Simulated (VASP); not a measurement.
# Ag in VASP: single point with PBE

Aim: the single point of Ag with PBE.

Program: VASP 6.6.1. These are calculated values, not measurements. Logs are shortened: lines on timing, memory, paths and dates and some standing lists are left out, and cuts for length are marked.

## (1) The cell of the first run

The cell holds a slab with vacuum, 12 atoms: a = 5.865 Å, b = 5.865 Å, c = 24.827 Å, α = 90.00°, β = 90.00°, γ = 120.00°.

## (2) Single point, PBE

The input, INCAR:

```
SYSTEM = Ag
PREC = Accurate
ENCUT = 400
EDIFF = 1E-6
ISMEAR = 0
SIGMA = 0.1
LREAL = .False.
LASPH = .True.
NELM = 120
ALGO = Normal
ISIF = 2
LWAVE = .False.
LCHARG = .False.
LDIPOL = .True.
IDIPOL = 3
DIPOL = 0.5 0.5 0.417
GGA = PE
NBANDS = 78
GGA_COMPAT = .False.
NELMDL = -8
```

The input, KPOINTS:

```
Automatic mesh
0
Gamma
  4 4 1
  0 0 0
```

The input, POSCAR:

```
Ag
1.0
    5.8650143192      0.0000000000      0.0000000000
   -2.9325071596      5.0792513940      0.0000000000
    0.0000000000      0.0000000000     24.8273641388
Ag
12
Direct
    0.3333333333      0.1666666667      0.3222251043
    0.3333333333      0.6666666667      0.3222251043
    0.8333333333      0.1666666667      0.3222251043
    0.8333333333      0.6666666667      0.3222251043
    0.6668975142      0.3332479736      0.4169064723
    0.6668806854      0.8334503731      0.4168959141
    0.1666932771      0.3332612232      0.4169291047
    0.1668249265      0.8333123497      0.4169720486
    0.0003138985      0.4999818826      0.5117324448
    0.0001860759     -0.0000166057      0.5116689576
    0.5003098935      0.5000480020      0.5114895764
    0.5002286312     -0.0001153449      0.5116990388
```

Potentials or basis: VASP PAW PBE potentials, release 64 (Ag).

Started as:

```console
$ cat potpaw_PBE.64/Ag/POTCAR > POTCAR
$ mpirun -np 1 vasp_std > vasp.out
```

OUTCAR:

```text
SYSTEM = Ag
   PREC = Accurate
   ENCUT = 400
   EDIFF = 1E-6
   ISMEAR = 0
   LREAL = .False.
   LASPH = .True.
   NELM = 120
   ISIF = 2
   GGA = PE
   NELMDL = -8

 ion  position               nearest neighbor table
   1  0.333  0.167  0.322-   7 2.90   5 2.90   8 2.90   3 2.93   3 2.93   2 2.93   2 2.93   4 2.93
                             4 2.93
   2  0.333  0.667  0.322-   6 2.90   7 2.90   8 2.90   4 2.93   4 2.93   3 2.93   1 2.93   1 2.93
                             3 2.93
   3  0.833  0.167  0.322-   5 2.90   6 2.90   7 2.90   1 2.93   1 2.93   2 2.93   4 2.93   4 2.93
                             2 2.93
   4  0.833  0.667  0.322-   6 2.90   5 2.90   8 2.90   2 2.93   2 2.93   1 2.93   3 2.93   3 2.93
                             1 2.93
   5  0.667  0.333  0.417-  11 2.90   3 2.90   4 2.90   1 2.90  12 2.90   9 2.90   7 2.93   6 2.93
                             8 2.93   8 2.93   6 2.93   7 2.93
   6  0.667  0.833  0.417-  11 2.90   3 2.90   4 2.90   2 2.90  12 2.90  10 2.90   5 2.93   7 2.93
                             8 2.93   8 2.93   7 2.93   5 2.93
   7  0.167  0.333  0.417-  11 2.90   1 2.90   3 2.90   2 2.90  10 2.90   9 2.90   5 2.93   6 2.93
                             8 2.93   8 2.93   6 2.93   5 2.93
   8  0.167  0.833  0.417-  10 2.90   2 2.90  12 2.90   1 2.90   9 2.90   4 2.90   7 2.93   6 2.93
                             5 2.93   5 2.93   6 2.93   7 2.93
   9  0.000  0.500  0.512-   8 2.90   7 2.90   5 2.90  12 2.93  10 2.93  11 2.93  11 2.93  10 2.93
                            12 2.93
  10  0.000  1.000  0.512-   8 2.90   7 2.90   6 2.90  11 2.93  12 2.93   9 2.93   9 2.93  12 2.93
                            11 2.93
  11  0.500  0.500  0.511-   5 2.90   7 2.90   6 2.90  12 2.93  10 2.93   9 2.93   9 2.93  10 2.93
                            12 2.93
  12  0.500  1.000  0.512-   8 2.90   6 2.90   5 2.90  11 2.93  10 2.93   9 2.93   9 2.93  10 2.93
                            11 2.93

  LATTYP: Found a hexagonal cell.
 ALAT       =     5.8650143192
 C/A-ratio  =     4.2331293306

  Lattice vectors:

 A1 = (   5.8650143192,   0.0000000000,   0.0000000000)
 A2 = (  -2.9325071596,   5.0792513940,   0.0000000000)
 A3 = (   0.0000000000,   0.0000000000,  24.8273641388)

Analysis of symmetry for initial positions (statically):
=====================================================================
 Subroutine PRICEL returns:
 Original cell was already a primitive cell.

 Routine SETGRP: Setting up the symmetry group for a
 hexagonal supercell.

 Subroutine GETGRP returns: Found  1 space group operations
 (whereof  1 operations were pure point group operations)
 out of a pool of 24 trial point group operations.

The static configuration has the point symmetry C_1 .

[... 139 lines left out ...]
  Fermi-wavevector in a.u.,A,eV,Ry     =   0.921721  1.741801 11.559106  0.849570
  Thomas-Fermi vector in A             =   2.047169
   LORBIT       =      0    0 simple, 1 ext, 2 COOP (PROOUT), +10 PAW based schemes
   GGA     = PE    functional components
   LHFCALC =     F    Hartree Fock is set to
   AEXX    =    0.0000 exact exchange contribution
   IVDW    =     0    specifies the selected vdW correction
   LEPSILON=     F    determine dielectric tensor
   LRPA    =     F    only Hartree local field effects (RPA)
 non-spin polarized calculation
 Gauss-broadening in eV      SIGMA  =   0.10
  energy-cutoff  :      400.00
  volume of cell :      739.60
 maximum number of plane-waves:     13497
 NGX is ok and might be reduce to    40

 dipolmoment           0.000000      0.000000     -0.000073 electrons x Angstroem

 number of electron     131.9999992 magnetization

 dipolmoment           0.000000      0.000000      0.000032 electrons x Angstroem

 Free energy of the ion-electron system (eV)
  ---------------------------------------------------
  ext. energy  EPLUGINS =         0.00000000
  ---------------------------------------------------
  free energy    TOTEN  =       -29.68520672 eV

  energy without entropy =      -29.62186252  energy(sigma->0) =      -29.65353462

 E-fermi :  -0.8837     XC(G=0):  -4.1204

 val. band max:       -0.8985015872   @ k =   0.2500   0.0000   0.0000
 cond. band min:      -0.8567457985   @ k =   0.2500   0.2500   0.0000
 fundamental gap:      0.0417557887
 Fermi energy:        -0.8837176273

 k-point     1 :       0.0000    0.0000    0.0000
  band No.  band energies     occupation
      1      -7.7466      2.00000
      2      -6.8074      2.00000
      3      -6.7864      2.00000
      4      -6.7862      2.00000
      5      -6.7861      2.00000
      6      -6.6690      2.00000
[... 799 lines left out ...]
     77       4.1418      0.00000
     78       4.6328      0.00000

------------------------ aborting loop because EDIFF is reached ----------------------------------------

 vacuum level on the upper side and lower side of the slab       (xc-potential included)        -0.136        -0.137

  FORCE on cell =-STRESS in cart. coord.  units (eV):
  Direction    XX          YY          ZZ          XY          YZ          ZX
  --------------------------------------------------------------------------------------
  -------------------------------------------------------------------------------------
  Total       -2.2938758     -2.2944308     -0.5607644     -0.0033988      0.0007190     -0.0084933
  in kB       -4.9691382     -4.9703406     -1.2147631     -0.0073627      0.0015575     -0.0183988
  external PRESSURE =      -3.7180807 kB  Pullay stress =       0.0000000 kB

 VOLUME and BASIS-vectors are now :
 -----------------------------------------------------------------------------
  energy-cutoff  :      400.00
  volume of cell :      739.60
      direct lattice vectors                 reciprocal lattice vectors
     5.865014319  0.000000000  0.000000000     0.170502568  0.098439703  0.000000000
    -2.932507160  5.079251394  0.000000000     0.000000000  0.196879407  0.000000000
     0.000000000  0.000000000 24.827364139     0.000000000  0.000000000  0.040278138

 POSITION                                       TOTAL-FORCE (eV/Angst)
 -----------------------------------------------------------------------------------
      1.46625      0.84654      8.00000         0.000168     -0.000924     -0.000204
     -0.00000      3.38617      8.00000        -0.000643     -0.000017     -0.000673
      4.39876      0.84654      8.00000         0.000886      0.000391     -0.003888
      2.93251      3.38617      8.00000         0.001651      0.000381     -0.001059
      2.93411      1.69265     10.35069        -0.002054      0.001354      0.004069
      1.46717      4.23330     10.35043        -0.000253     -0.002439      0.002412
      0.00037      1.69272     10.35125         0.001715      0.001469      0.000091
     -1.46526      4.23260     10.35232        -0.000352     -0.000318      0.000191
     -1.46436      2.53953     12.70497        -0.002302     -0.000780     -0.005580
     -2.93137      5.07917     12.70339         0.001410      0.000192     -0.001066
      1.46793      2.53987     12.69894         0.000790     -0.002254      0.009515
      0.00168      5.07867     12.70414        -0.001016      0.002943     -0.003807
 -----------------------------------------------------------------------------------
    total drift:                                0.000308     -0.000032      0.000594

  FREE ENERGIE OF THE ION-ELECTRON SYSTEM (eV)
  ---------------------------------------------------
  free  energy   TOTEN  =       -29.6852067163 eV

  energy  without entropy=      -29.6218625189  energy(sigma->0) =      -29.65353462

 vacuum level on the upper side and lower side of the slab         3.417         3.417
```

OSZICAR:

```text
N       E                     dE             d eps       ncg     rms          rms(c)
DAV:   1     0.767814959372E+03    0.76781E+03   -0.49674E+04  1560   0.114E+03
DAV:   2     0.833950651853E+01   -0.75948E+03   -0.71401E+03  1828   0.264E+02
DAV:   3    -0.313682661992E+02   -0.39708E+02   -0.38839E+02  1684   0.575E+01
[... 16 lines left out ...]
DAV:  20    -0.296851575611E+02   -0.84990E-04   -0.26060E-06  1044   0.352E-03    0.104E-03
DAV:  21    -0.296851872405E+02   -0.29679E-04   -0.90768E-07   970   0.229E-03    0.882E-04
DAV:  22    -0.296851993876E+02   -0.12147E-04   -0.31221E-07   988   0.261E-03    0.262E-04
DAV:  23    -0.296852058273E+02   -0.64397E-05   -0.18057E-07   970   0.712E-04    0.124E-04
DAV:  24    -0.296852067163E+02   -0.88899E-06   -0.28313E-08   956   0.345E-04
   1 F= -.29685207E+02 E0= -.29653535E+02  d E =-.633442E-01
```

stdout:

```text
POSCAR found type information on POSCAR Ag
 POSCAR found :  1 types and      12 ions
 scaLAPACK will be used
 LDA part: xc-table for (Slater+PW92), standard interpolation
 POSCAR, INCAR and KPOINTS ok, starting setup
 FFT: planning ... GRIDC
 FFT: planning ... GRID_SOFT
 FFT: planning ... GRID
 WAVECAR not read
 entering main loop
```

Wall time 23 min (1 thread of Intel Xeon 8259CL, shared host); peak memory 0.69 GiB.

What came out:

| Property | Result |
| --- | --- |
| Free energy | -29.6852 eV |
| Largest force | 0.010 eV/Å |
| Band gap on the k mesh | zero (bands 66 and 67 overlap by 0.44 eV) |

Forces in eV/Å, atoms in the order of the input:
```
Ag   0.000 -0.001  0.000
Ag  -0.001  0.000 -0.001
Ag   0.001  0.000 -0.004
Ag   0.002  0.000 -0.001
Ag  -0.002  0.001  0.004
Ag   0.000 -0.002  0.002
Ag   0.002  0.001  0.000
Ag   0.000  0.000  0.000
Ag  -0.002 -0.001 -0.006
Ag   0.001  0.000 -0.001
Ag   0.001 -0.002  0.010
Ag  -0.001  0.003 -0.004
```

The gap in the log of VASP goes by the Fermi energy; the results here count the filled bands.